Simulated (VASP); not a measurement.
# SnSe2 (P-3m1) in VASP: a series of runs, part 2 of 2

VASP 6.6.1. The steps go on from the part before.

### 3 Single point, PBE+D3(BJ)

This run uses another cell than the first one, of 20.56 Å³/atom, 0.645 times its volume.

File INCAR:

```
SYSTEM = SnSe2
PREC = Accurate
ENCUT = 500
EDIFF = 1E-6
ISMEAR = 0
SIGMA = 0.03
LREAL = .False.
LASPH = .True.
NELM = 120
ALGO = Normal
ISIF = 2
LWAVE = .False.
LCHARG = .True.
GGA = PE
IVDW = 12
LELF = .True.
LVHAR = .True.
NBANDS = 20
GGA_COMPAT = .False.
```

File KPOINTS:

```
Automatic mesh
0
Gamma
  12 12 6
  0 0 0
```

File POSCAR:

```
SnSe2
1.0
    3.8880000000      0.0000000000      0.0000000000
   -1.9440000000      3.3671067699      0.0000000000
    0.0000000000      0.0000000000      4.7118000000
Sn Se
1 2
Direct
    0.0000000000      0.0000000000      0.0000000000
    0.3333333333      0.6666666667      0.2651331237
    0.6666666667      0.3333333333      0.7348668763
```

Potentials or basis: VASP PAW PBE potentials, release 64 (Sn_d, Se).

Launch:

```sh
cat potpaw_PBE.64/Sn_d/POTCAR potpaw_PBE.64/Se/POTCAR > POTCAR
mpirun -np 1 vasp_std > vasp.out
```

OUTCAR:

```text
SYSTEM = SnSe2
   PREC = Accurate
   ENCUT = 500
   EDIFF = 1E-6
   ISMEAR = 0
   LREAL = .False.
   LASPH = .True.
   NELM = 120
   ISIF = 2
   GGA = PE
   IVDW = 12
 IVDW          = 12

 ion  position               nearest neighbor table
   1  0.000  0.000  0.000-   2 2.57   3 2.57   2 2.57   3 2.57   3 2.57   2 2.57
   2  0.333  0.667  0.265-   1 2.57   1 2.57   1 2.57
   3  0.667  0.333  0.735-   1 2.57   1 2.57   1 2.57

  LATTYP: Found a hexagonal cell.
 ALAT       =     3.8880000000
 C/A-ratio  =     1.2118827160

  Lattice vectors:

 A1 = (   3.8880000000,   0.0000000000,   0.0000000000)
 A2 = (  -1.9440000000,   3.3671067699,   0.0000000000)
 A3 = (   0.0000000000,   0.0000000000,   4.7118000000)

Analysis of symmetry for initial positions (statically):
=====================================================================
 Subroutine PRICEL returns:
 Original cell was already a primitive cell.

 Routine SETGRP: Setting up the symmetry group for a
 hexagonal supercell.

 Subroutine GETGRP returns: Found 12 space group operations
 (whereof 12 operations were pure point group operations)
 out of a pool of 24 trial point group operations.

The static configuration has the point symmetry D_3d.

Analysis of symmetry for dynamics (positions and initial velocities):
=====================================================================
 Subroutine PRICEL returns:
 Original cell was already a primitive cell.

 Routine SETGRP: Setting up the symmetry group for a
 hexagonal supercell.

 Subroutine GETGRP returns: Found 12 space group operations
 (whereof 12 operations were pure point group operations)
 out of a pool of 24 trial point group operations.

The dynamic configuration has the point symmetry D_3d.

 Subroutine INISYM returns: Found 12 space group operations
 (whereof 12 operations are pure point group operations),
 and found     1 'primitive' translations

----------------------------------------------------------------------------------------

                                     Primitive cell

  volume of cell :      61.6836

  direct lattice vectors                    reciprocal lattice vectors
     3.888000000  0.000000000  0.000000000     0.257201646  0.148495440  0.000000000
    -1.944000000  3.367106770  0.000000000     0.000000000  0.296990879  0.000000000
     0.000000000  0.000000000  4.711800000     0.000000000  0.000000000  0.212233117

  length of vectors
     3.888000000  3.888000000  4.711800000     0.296990879  0.296990879  0.212233117

  position of ions in fractional coordinates (direct lattice)
     0.000000000  0.000000000  0.000000000
     0.333333333  0.666666667  0.265133124
     0.666666667  0.333333333  0.734866876

  ion indices of the primitive-cell ions
   primitive index   ion index
                 1           1
                 2           2
                 3           3

----------------------------------------------------------------------------------------

 KPOINTS: Automatic mesh

Automatic generation of k-mesh.
 Grid dimensions read from file:
 generate k-points for:   12   12    6

 Generating k-lattice:

  Cartesian coordinates                     Fractional coordinates (reciprocal lattice)
     0.021433471  0.012374620  0.000000000     0.083333333  0.000000000  0.000000000
     0.000000000  0.024749240  0.000000000     0.000000000  0.083333333  0.000000000
     0.000000000  0.000000000  0.035372186     0.000000000  0.000000000  0.166666667

  Length of vectors
     0.024749240  0.024749240  0.035372186

  Shift w.r.t. Gamma in fractional coordinates (k-lattice)
     0.000000000  0.000000000  0.000000000

 Subroutine IBZKPT returns following result:
 ===========================================

 Found    100 irreducible k-points:

 Following reciprocal coordinates:
            Coordinates               Weight
  0.000000  0.000000  0.000000      1.000000
  0.083333 -0.000000  0.000000      6.000000
  0.166667  0.000000  0.000000      6.000000
  0.250000  0.000000  0.000000      6.000000
  0.333333  0.000000  0.000000      6.000000
  0.416667  0.000000  0.000000      6.000000
[... 16 lines left out ...]
  0.166667  0.000000  0.166667      6.000000
  0.000000  0.166667  0.166667      6.000000
 [... further k-points ...]
   k-points           NKPTS =    100   k-points in BZ     NKDIM =    100   number of bands    NBANDS=     20
   number of dos      NEDOS =    301   number of ions     NIONS =      3
   total plane-waves  NPLWV =  28224
   dimension x,y,z NGX =    28 NGY =   28 NGZ =   36
   dimension x,y,z NGXF=    56 NGYF=   56 NGZF=   72
   ions per type =               1   2
   NGX,Y,Z   is equivalent  to a cutoff of  11.97, 11.97, 12.70 a.u.
   NGXF,Y,Z  is equivalent  to a cutoff of  23.94, 23.94, 25.40 a.u.
 SYSTEM =  SnSe2
   PREC   = accura    normal or accurate (medium, high low for compatibility)
   ISTART =      0    job   : 0-new  1-cont  2-samecut
   ICHARG =      2    charge: 1-file 2-atom 10-const
   ISPIN  =      1    spin polarized calculation?
   LNONCOLLINEAR =      F non collinear calculations
   LSORBIT =      F    spin-orbit coupling
   LASPH  =      T    aspherical Exc in radial PAW
   ENCUT  =  500.0 eV  36.75 Ry    6.06 a.u.   7.09  7.09  8.59*2*pi/ulx,y,z
   NELM   =    120;   NELMIN=  2; NELMDL= -5     # of ELM steps
   EDIFF  = 0.1E-05   stopping-criterion for ELM
   LREAL  =      F    real-space projection
   EDIFFG = 0.1E-04   stopping-criterion for IOM
   NSW    =      0    number of steps for IOM
   IBRION =     -1    ionic relax: 0-MD 1-quasi-New 2-CG
   NFREE  =      0    steps in history (QN), initial steepest desc. (CG)
   ISIF   =      2    stress and relaxation
   ISYM   =      2    0-nonsym 1-usesym 2-fastsym
   POTIM  = 0.5000    time-step for ionic-motion
   TEBEG  =    0.0;   TEEND  =   0.0 temperature during run
   PSTRESS=    0.0 pullay stress
   NELECT =      26.0000    total number of electrons
   NUPDOWN=      -1.0000    fix difference up-down
   EMIN   =  10.00;   EMAX   =-10.00  energy-range for DOS
   EFERMI =   0.00;   METHOD = LEGACY
   ISMEAR =     0;   SIGMA  =   0.03  broadening in eV -4-tet -1-fermi 0-gaus
   EFERMI_NEDOS =   21; number of points for ismear=-14 and -15
   IALGO  =     38    algorithm
   IMIX   =      4    mixing-type and parameters
     AMIX     =   0.40;   BMIX     =  1.00
     AMIX_MAG =   1.60;   BMIX_MAG =  1.00
  volume/ion in A,a.u.               =      20.56       138.75
  Fermi-wavevector in a.u.,A,eV,Ry     =   1.227465  2.319573 20.499510  1.506671
  Thomas-Fermi vector in A             =   2.362428
   LORBIT       =      0    0 simple, 1 ext, 2 COOP (PROOUT), +10 PAW based schemes
   GGA     = PE    functional components
   LHFCALC =     F    Hartree Fock is set to
   AEXX    =    0.0000 exact exchange contribution
   IVDW    =    12    specifies the selected vdW correction
   LEPSILON=     F    determine dielectric tensor
   LRPA    =     F    only Hartree local field effects (RPA)
 non-spin polarized calculation
 Gauss-broadening in eV      SIGMA  =   0.03
  energy-cutoff  :      500.00
  volume of cell :       61.68
 maximum number of plane-waves:      1580
   NGX = 15   NGY = 15   NGZ = 17

 number of electron      26.0000000 magnetization

 Free energy of the ion-electron system (eV)
  ---------------------------------------------------
  ext. energy  EPLUGINS =         0.00000000
  ---------------------------------------------------
  free energy    TOTEN  =       -10.33060397 eV

  energy without entropy =      -10.33058457  energy(sigma->0) =      -10.33059427

 E-fermi :   7.9901     XC(G=0): -10.6324

 val. band max:        7.9423044990   @ k =   0.0000   0.3333   0.3333
 cond. band min:       8.0412685090   @ k =   0.0833  -0.0000   0.0000
 fundamental gap:      0.0989640100
 Fermi energy:         7.9901207441

 k-point     1 :       0.0000    0.0000    0.0000
  band No.  band energies     occupation
      1     -14.5795      2.00000
      2     -14.5795      2.00000
      3     -14.5352      2.00000
      4     -14.4858      2.00000
      5     -14.4858      2.00000
      6      -8.4763      2.00000
[... 12 lines left out ...]
     19      16.0184      0.00000
[... 513 lines left out ...]
      4     -14.4890      2.00000
      5     -14.4806      2.00000
      6      -8.0540      2.00000
[... 12 lines left out ...]
     19      14.6836      0.00000
     20      15.6234      0.00000

 [... further k-points ...]

------------------------ aborting loop because EDIFF is reached ----------------------------------------

 Edisp (eV)   -1.37025

 E8    (eV) :    -0.5999

  FORCE on cell =-STRESS in cart. coord.  units (eV):
  Direction    XX          YY          ZZ          XY          YZ          ZX
  --------------------------------------------------------------------------------------
  -------------------------------------------------------------------------------------
  Total       8.22808     8.22808     9.46850     0.00000     0.00000     0.00000
  in kB     213.71694   213.71694   245.93591     0.00000     0.00000     0.00000
  external pressure =      224.46 kB  Pullay stress =        0.00 kB

 VOLUME and BASIS-vectors are now :
 -----------------------------------------------------------------------------
  energy-cutoff  :      500.00
  volume of cell :       61.68
      direct lattice vectors                 reciprocal lattice vectors
     3.888000000  0.000000000  0.000000000     0.257201646  0.148495440  0.000000000
    -1.944000000  3.367106770  0.000000000     0.000000000  0.296990879  0.000000000
     0.000000000  0.000000000  4.711800000     0.000000000  0.000000000  0.212233117

 POSITION                                       TOTAL-FORCE (eV/Angst)
 -----------------------------------------------------------------------------------
      0.00000      0.00000      0.00000        -0.000000      0.000000      0.000000
     -0.00000      2.24474      1.24925         0.000000     -0.000000      2.724775
      1.94400      1.12237      3.46255        -0.000000      0.000000     -2.724775
 -----------------------------------------------------------------------------------
    total drift:                               -0.000000      0.000000      0.000000

  FREE ENERGIE OF THE ION-ELECTRON SYSTEM (eV)
  ---------------------------------------------------
  free  energy   TOTEN  =       -11.7008518359 eV

  energy  without entropy=      -11.7008324345  energy(sigma->0) =      -11.70084214
```

OSZICAR:

```text
N       E                     dE             d eps       ncg     rms          rms(c)
DAV:   1     0.208830247361E+03    0.20883E+03   -0.12031E+04  4196   0.157E+03
DAV:   2     0.121478536509E+02   -0.19668E+03   -0.18934E+03  4256   0.415E+02
DAV:   3    -0.991783525496E+01   -0.22066E+02   -0.21525E+02  5008   0.113E+02
DAV:   4    -0.106323924373E+02   -0.71456E+00   -0.71273E+00  4780   0.205E+01
DAV:   5    -0.106475763873E+02   -0.15184E-01   -0.15181E-01  5252   0.324E+00    0.677E+00
DAV:   6    -0.103625301093E+02    0.28505E+00   -0.50209E-01  5944   0.776E+00    0.434E+00
DAV:   7    -0.103314826949E+02    0.31047E-01   -0.19785E-01  5068   0.298E+00    0.123E+00
DAV:   8    -0.103302110293E+02    0.12717E-02   -0.18266E-02  5044   0.156E+00    0.315E-01
DAV:   9    -0.103305826245E+02   -0.37160E-03   -0.15751E-03  4564   0.344E-01    0.104E-01
DAV:  10    -0.103305763757E+02    0.62488E-05   -0.12562E-04  6028   0.113E-01    0.316E-02
DAV:  11    -0.103306012636E+02   -0.24888E-04   -0.30539E-05  4364   0.418E-02    0.659E-03
DAV:  12    -0.103306042038E+02   -0.29402E-05   -0.27840E-06  4704   0.126E-02    0.552E-03
DAV:  13    -0.103306039740E+02    0.22980E-06   -0.10214E-06  3508   0.746E-03
   1 F= -.11700852E+02 E0= -.11700842E+02  d E =-.194014E-04
```

Wall time 44 s (1 thread of Intel Xeon 6975P-C (Granite Rapids), shared host); peak memory 0.25 GiB.

What came out:

```yaml
Free_energy: -11.7009 eV
Pressure: 22.4 GPa
Largest_force: 2.725 eV/Å
Band_gap_on_the_k_mesh: zero (band 13 reaches 8.05 eV, above the bottom of band 14 at 7.87 eV)
Dispersion_energy_per_atom: -0.457 eV
```

Forces on the atoms (eV/Å):
```
Sn   0.000  0.000  0.000
Se   0.000  0.000  2.725
Se   0.000  0.000 -2.725
```

Levels at points of the mesh, in eV from the Fermi level:
```
           k point  band 10  band 11  band 12  band 13  band 14  band 15  band 16  band 17
(0.00, 0.00, 0.00)    -2.90    -2.86    -2.86    -0.73     0.37     0.74     3.66     3.66
(0.50, 0.00, 0.00)    -5.33    -4.54    -2.72    -1.06     0.16     2.95     4.30     4.34
(0.00, 0.00, 0.50)    -3.13    -3.13    -2.15    -2.15     1.18     1.28     2.16     2.16
(0.50, 0.00, 0.50)    -4.77    -2.88    -2.76    -2.49     1.78     3.51     5.89     6.98
```

Caveat: spin-orbit coupling is left out, which moves the levels of the heavy elements; pairwise dispersion overbinds metals, which lowers pressure and volume; forces of over 1 eV/Å act on the atoms, so gaps and moduli don't describe the material at rest.

### 4 Single point, PBE+D3(BJ)

This run uses another cell than the first one, of 34.30 Å³/atom, 1.075 times its volume.

File INCAR:

```
SYSTEM = SnSe2
ALGO = Normal ; EDIFF = 1E-6
ENCUT = 500 ; GGA = PE
GGA_COMPAT = .False. ; ISIF = 2
ISMEAR = 0 ; IVDW = 12
LASPH = .True. ; LCHARG = .False.
LREAL = .False. ; LWAVE = .False.
NBANDS = 20 ; NELM = 120
PREC = Accurate ; SIGMA = 0.03
```

File KPOINTS:

```
k-points
0
Gamma
  12 12 6
  0 0 0
```

File POSCAR:

```
SnSe2
1.0
    4.0320000000      0.0000000000      0.0000000000
   -2.0160000000      3.4918144280      0.0000000000
    0.0000000000      0.0000000000      7.3081000000
Sn Se
1 2
Direct
    0.0000000000      0.0000000000      0.0000000000
    0.3333333333      0.6666666667      0.2651331237
    0.6666666667      0.3333333333      0.7348668763
```

Potentials or basis: VASP PAW PBE potentials, release 64 (Sn_d, Se).

Launch:

```sh
cat potpaw_PBE.64/Sn_d/POTCAR potpaw_PBE.64/Se/POTCAR > POTCAR
mpirun -np 1 vasp_std > vasp.out
```

OUTCAR:

```text
SYSTEM = SnSe2
   EDIFF = 1E-6
   ENCUT = 500
   GGA = PE
   ISIF = 2
   ISMEAR = 0
   IVDW = 12
   LASPH = .True.
   LREAL = .False.
   NELM = 120
   PREC = Accurate
 IVDW          = 12

 ion  position               nearest neighbor table
   1  0.000  0.000  0.000-   2 3.03   3 3.03   2 3.03   3 3.03   3 3.03   2 3.03
   2  0.333  0.667  0.265-   1 3.03   1 3.03   1 3.03
   3  0.667  0.333  0.735-   1 3.03   1 3.03   1 3.03

  LATTYP: Found a hexagonal cell.
 ALAT       =     4.0320000000
 C/A-ratio  =     1.8125248016
[... 746 lines left out ...]

 Edisp (eV)   -0.80333

 E8    (eV) :    -0.3520

  FORCE on cell =-STRESS in cart. coord.  units (eV):
  Direction    XX          YY          ZZ          XY          YZ          ZX
  --------------------------------------------------------------------------------------
  -------------------------------------------------------------------------------------
  Total      -4.41821    -4.41821    -8.88851    -0.00000     0.00000     0.00000
  in kB     -68.79872   -68.79872  -138.40876    -0.00000     0.00000     0.00000
  external pressure =      -92.00 kB  Pullay stress =        0.00 kB

 VOLUME and BASIS-vectors are now :
 -----------------------------------------------------------------------------
  energy-cutoff  :      500.00
  volume of cell :      102.89
      direct lattice vectors                 reciprocal lattice vectors
     4.032000000  0.000000000  0.000000000     0.248015873  0.143192031  0.000000000
    -2.016000000  3.491814428  0.000000000     0.000000000  0.286384062  0.000000000
     0.000000000  0.000000000  7.308100000     0.000000000  0.000000000  0.136834471

 POSITION                                       TOTAL-FORCE (eV/Angst)
 -----------------------------------------------------------------------------------
      0.00000      0.00000      0.00000         0.000000      0.000000      0.000000
     -0.00000      2.32788      1.93762         0.000000     -0.000000     -1.965362
      2.01600      1.16394      5.37048        -0.000000      0.000000      1.965362
 -----------------------------------------------------------------------------------
    total drift:                                0.000000     -0.000000      0.000000

  FREE ENERGIE OF THE ION-ELECTRON SYSTEM (eV)
  ---------------------------------------------------
  free  energy   TOTEN  =       -11.6419025052 eV

  energy  without entropy=      -11.6408385965  energy(sigma->0) =      -11.64137055
```

Wall time 2.9 min (1 thread of Intel Xeon Platinum 8488C (Sapphire Rapids), shared host); peak memory 0.34 GiB.

Results:

- Free energy: -11.6419 eV
- Pressure: -9.2 GPa
- Largest force: 1.965 eV/Å
- Band gap on the k mesh: zero (band 13 reaches 1.83 eV, above the bottom of band 14 at 1.44 eV)
- Dispersion energy per atom: -0.268 eV

Forces in eV/Å, atoms in the order of the input:
```
Sn   0.000  0.000  0.000
Se   0.000  0.000 -1.965
Se   0.000  0.000  1.965
```

Levels at points of the mesh, in eV from the Fermi level:
```
           k point  band 11  band 12  band 13  band 14  band 15  band 16
(0.00, 0.00, 0.00)    -0.15    -0.04    -0.04     0.02     3.20     4.09
(0.50, 0.00, 0.00)    -1.39    -1.39    -0.28     0.31     2.96     4.02
(0.00, 0.00, 0.50)    -0.23     0.05     0.05     1.31     2.76     4.01
(0.50, 0.00, 0.50)    -1.26    -0.93    -0.49    -0.33     2.85     3.99
```

Caveat: spin-orbit coupling is left out, which moves the levels of the heavy elements; forces of over 1 eV/Å act on the atoms, so gaps and moduli don't describe the material at rest.

### 5 Single point, PBE+D3(BJ)

This run uses another cell than the first one, of 22.25 Å³/atom, 0.698 times its volume.

File INCAR:

```
  PREC = Accurate
  ENCUT = 500
  EDIFF = 1E-6
  ISMEAR = 0
  SIGMA = 0.03
  LREAL = False
  LASPH = True
  NELM = 120
  ALGO = Normal
  ISIF = 2
  LWAVE = False
  LCHARG = False
  GGA = PE
  IVDW = 12
  NBANDS = 20
  GGA_COMPAT = False
```

File KPOINTS:

```
Automatic mesh
0
Gamma
  12 12 6
```

File POSCAR:

```
SnSe2
1.0
    3.7920000000      0.0000000000      0.0000000000
   -1.8960000000      3.2839683311      0.0000000000
    0.0000000000      0.0000000000      5.3608000000
Sn Se
1 2
Direct
    0.0000000000      0.0000000000      0.0000000000
    0.3333333333      0.6666666667      0.2651331237
    0.6666666667      0.3333333333      0.7348668763
```

Launch:

```sh
cat potpaw_PBE.64/Sn_d/POTCAR potpaw_PBE.64/Se/POTCAR > POTCAR
mpirun -np 1 vasp_std > vasp.out
```

It took 96 s on 1 thread of Intel Xeon Platinum 8488C (Sapphire Rapids), shared host; peak memory 0.27 GiB.

It converged, with:

```yaml
Free_energy: -12.4555 eV
Pressure: 13.0 GPa
Largest_force: 1.777 eV/Å
Dispersion_energy_per_atom: -0.421 eV
```

Forces in eV/Å, atoms in the order of the input:
```
Sn   0.000  0.000  0.000
Se   0.000  0.000  1.777
Se   0.000  0.000 -1.777
```

Stress tensor (GPa, compression positive):
```
11.41  0.00  0.00
 0.00 11.41  0.00
 0.00  0.00 16.20
```

Levels at points of the mesh, in eV from the Fermi level:
```tsv
k point	band 9	band 10	band 11	band 12	band 13	band 14	band 15	band 16	band 17	band 18
(0.00, 0.00, 0.00)	-1.94	-1.94	-1.79	-1.79	0.00	0.23	1.70	3.86	3.86	8.18
(0.50, 0.00, 0.00)	-5.43	-4.32	-4.31	-2.53	-1.04	0.56	2.98	4.36	4.47	8.12
(0.00, 0.00, 0.50)	-3.18	-2.17	-2.17	-1.35	-1.35	1.84	1.89	3.10	3.10	6.89
(0.50, 0.00, 0.50)	-6.57	-3.86	-2.55	-2.10	-2.06	0.80	3.56	4.43	5.61	6.36
```

Caveat: spin-orbit coupling is left out, which moves the levels of the heavy elements; pairwise dispersion overbinds metals, which lowers pressure and volume; forces of over 1 eV/Å act on the atoms, so gaps and moduli don't describe the material at rest.

### 6 Summary

| cell | gap on the mesh (eV) | pressure (GPa) | largest force (eV/Å) |
| --- | --- | --- | --- |
| a = 3.888, b = 3.888, c = 7.308 Å, angles 90.0, 90.0, 120.0°, 3 atoms | none | -8.1 | 1.94 |
| a = 3.888, b = 3.888, c = 4.712 Å, angles 90.0, 90.0, 120.0°, 3 atoms | none | 22.4 | 2.72 |
| a = 4.032, b = 4.032, c = 7.308 Å, angles 90.0, 90.0, 120.0°, 3 atoms | none | -9.2 | 1.97 |
| a = 3.792, b = 3.792, c = 5.361 Å, angles 90.0, 90.0, 120.0°, 3 atoms | - | 13.0 | 1.78 |

Alike in all rows: task single point; level PBE+D3(BJ); potentials or basis VASP PAW PBE potentials, release 64 (Sn_d, Se); no spin polarisation; k mesh 12 × 12 × 6; cutoff (eV) 500; smearing gaussian 0.03 eV.

Caveats: spin-orbit coupling is left out, which moves the levels of the heavy elements; forces of over 1 eV/Å act on the atoms, so gaps and moduli don't describe the material at rest; pairwise dispersion overbinds metals, which lowers pressure and volume (some runs).

Total energies depend on the potentials used, so only differences within one code and one set of settings carry meaning.
